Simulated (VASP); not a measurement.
# MgSe: single point with PBE

MgSe:

```
Mg Se
1.0
     0.00000    2.73627    2.59946
     2.73627    0.00000    2.59946
     2.73627    2.73627    0.00000
Mg Se
1 1
Direct
  0.00000 0.00000 0.00000
  0.50000 0.50000 0.50000
```

This cell differs from its parent crystal: uniaxial z strain -5.0%.

```json
{
 "Program": "VASP 6.6.1",
 "Task": "single point",
 "Functional": "PBE",
 "Potentials or basis": "VASP PAW PBE potentials, release 64 (Mg, Se)",
 "Cutoff": "600 eV",
 "k mesh": "4 × 4 × 4",
 "Occupations": "gaussian, width 0.01 eV",
 "Spin": "no spin polarisation"
}
```

The pressure is 5.7 GPa. The band gap on the k mesh is 1.61 eV (least direct gap 2.77 eV).

Stress tensor (GPa, compression positive):
```
3.65 0.00 0.00
0.00 3.65 0.00
0.00 0.00 9.94
```

Levels at points of the mesh, in eV from the valence-band top:
```tsv
k point	band 1	band 2	band 3	band 4	band 5	band 6	band 7	band 8	band 9
(0.00, 0.00, 0.00)	-13.26	-0.28	0.00	0.00	2.77	7.13	7.13	7.63	9.52
(0.50, 0.00, 0.00)	-12.04	-5.28	-0.81	-0.65	3.73	5.76	6.38	8.84	11.60
(0.50, 0.50, 0.00)	-11.57	-4.55	-2.15	-2.15	1.61	3.60	12.27	12.27	12.35
(0.50, 0.00, 0.50)	-11.75	-4.61	-2.13	-1.66	1.86	3.81	11.78	11.86	12.56
```

Wall time 13 s on 1 thread of Intel Xeon 8259CL, with other jobs on the host, peak memory 0.17 GiB.

Caveat: the k points lie up to 0.51 Å⁻¹ apart; the cell differs from its parent crystal (uniaxial z strain -5.0%). A k mesh can miss the band edges.
